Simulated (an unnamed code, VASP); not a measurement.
# One calculation of MgF2, two programs

INCAR

```
SYSTEM = MgF2
PREC     = Accurate       ! precision mode
ENCUT    = 600            ! plane-wave cutoff, eV
EDIFF    = 1E-6           ! SCF threshold, eV
ISMEAR   = -1             ! smearing method
SIGMA    = 0.02           ! smearing width, eV
LREAL    = .FALSE.        ! projectors in reciprocal space
LASPH    = .TRUE.         ! aspherical terms in the spheres
NELM     = 120            ! most SCF steps
ALGO     = Normal         ! electronic algorithm
ISIF     = 2              ! what is computed and relaxed
LWAVE    = .FALSE.        ! write WAVECAR
LCHARG   = .FALSE.        ! write CHGCAR
GGA      = PE             ! functional
NBANDS   = 25             ! bands
GGA_COMPAT= .FALSE.
```

Contents of KPOINTS:

```
regular mesh
0
G
  6 6 8
  0 0 0
```

The input POSCAR:

```
MgF2
1.0
    4.6220159946      0.0000000000      0.0000000000
    0.0000000000      4.6220159946      0.0000000000
    0.0000000000      0.0000000000      2.9242672892
Mg F
2 4
Direct
    0.0000000000      0.0000000000      0.0000000000
    0.5000000000      0.5000000000      0.5000000000
    0.3008632720      0.3008632720      0.0000000000
    0.1991367280      0.8008632720      0.5000000000
    0.8008632720      0.1991367280      0.5000000000
    0.6991367280      0.6991367280      0.0000000000
```

Input for the unnamed code:

```yaml
crystal:
  lattice:
    - [4.6220159946, 0.0, 0.0]
    - [0.0, 4.6220159946, 0.0]
    - [0.0, 0.0, 2.9242672892]
  atoms:
    - { symbol: Mg, position: [0.0, 0.0, 0.0] }
    - { symbol: Mg, position: [0.5, 0.5, 0.5] }
    - { symbol: F, position: [0.300863272, 0.300863272, 0.0] }
    - { symbol: F, position: [0.199136728, 0.800863272, 0.5] }
    - { symbol: F, position: [0.800863272, 0.199136728, 0.5] }
    - { symbol: F, position: [0.699136728, 0.699136728, 0.0] }
kpoints:
  mp_grid: { grid: [6, 6, 8] }
  band_path:
    path:
      - [0.0, 0.0, 0.0]
      - [0.0, 0.5, 0.0]
      - [0.5, 0.5, 0.0]
      - [0.0, 0.0, 0.5]
      - [0.0, 0.5, 0.5]
      - [0.5, 0.5, 0.5]
    npoints: 1
hamiltonian:
  xc: pbe
scf:
  occupations: { method: fermi_dirac, width: 0.02 }
  n_extra_bands: 5
output:
  forces: true
  stress: true
  eigenvalues: true
```

Change from the starting cell: uniaxial_z strain -4.0%.

Alike in both runs: task single point; functional PBE; k mesh 6 × 6 × 8; occupations fermi-dirac, width 0.02 eV; no spin polarisation.

```csv
,VASP,unnamed code
version,VASP 6.6.1,unnamed code
potentials or method,"VASP PAW PBE potentials, release 64 (Mg, F)","plane waves, PAW"
plane-wave cutoff (eV),600,420
valence electrons in the cell,32,48
```

|  | VASP | unnamed code | unnamed code less VASP |
| --- | --- | --- | --- |
| gap on the k mesh at the Fermi level (eV) | 7.45 | 7.49 | +0.037 |
| pressure (GPa) | 9.2 | 10.3 | +1.11 |
| traceless stress, the component that is largest in VASP (GPa) | 4.48 | 4.47 | -0.004 |
| rms of the force components (eV/Å) | 0.018 | 0.018 | +0.0001 |

Atom by atom the forces differ by 0.000 eV/Å (rms over components). VASP's potentials hold 32 valence electrons a cell and the unnamed code's 48, so a difference there can come from the potentials and not from the codes.

Time and hardware:

|  | unnamed code | VASP |
| --- | --- | --- |
| wall time | 1.7 s | not given |
| run on | 2 threads | 1 core |
| processor | AMD EPYC 7R13 (Zen 3) | Intel Xeon 6975P-C (Granite Rapids) |
| launch command | `dft run input.yaml --threads 2 --pin off --max-ram 20275MiB --backend cpu --events-out ev --progress --plain --runs-dir out` | `mpirun -np 1 vasp_std > vasp.out` |

Each run was timed once on a shared host, so it is rough. A run may also have computed things that aren't shown. The unnamed code was a development build.
